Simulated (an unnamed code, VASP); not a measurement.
Ga4Bi3P: VASP beside the unnamed code

```
P Ga Bi
1.0
     4.28495    0.00000    0.00000
     0.00000    8.63968    0.00000
     0.00000    0.00000    6.07266
P Ga Bi
1 4 3
Direct
  0.00000 0.00000 0.00052
  0.50000 0.00000 0.79590
  0.00000 0.77884 0.23167
  0.50000 0.50000 0.73346
  0.00000 0.22116 0.23167
  0.50000 0.76407 0.50113
  0.00000 0.50000 0.00452
  0.50000 0.23593 0.50113
```

Alike in both runs: task single point; functional PBE; k mesh 6 × 4 × 4; occupations fermi-dirac, width 0.02 eV; no spin polarisation.

|  | VASP | unnamed code |
| --- | --- | --- |
| version | VASP 6.6.1 | unnamed code |
| potentials or method | VASP PAW PBE potentials, release 64 (P, Ga_d, Bi_d) | plane waves, PAW |
| plane-wave cutoff (eV) | 520 | 420 |
| valence electrons in the cell | 102 | 102 |

|  | VASP | unnamed code | unnamed code less VASP |
| --- | --- | --- | --- |
| pressure (GPa) | 3.0 | 3.0 | -0.01 |
| rms of the force components (eV/Å) | 0.045 | 0.045 | +0.0005 |

Neither program's run includes spin-orbit coupling.

How long it took:

|  | VASP | unnamed code |
| --- | --- | --- |
| wall time | not given | 23 s |
| run on | 1 core | 2 threads |
| processor | AMD EPYC 7R43 (Zen 3) | Arm Neoverse V1 |
| launch command | `mpirun -np 1 vasp_std > vasp.out` | `dft run input.yaml --threads 2 --pin off --max-ram 3686MiB --backend cpu --events-out ev --progress --plain --runs-dir out` |

Each time is that of a single run on a shared host, so it is rough. A run may also have computed things that aren't shown. The unnamed code was a development build.
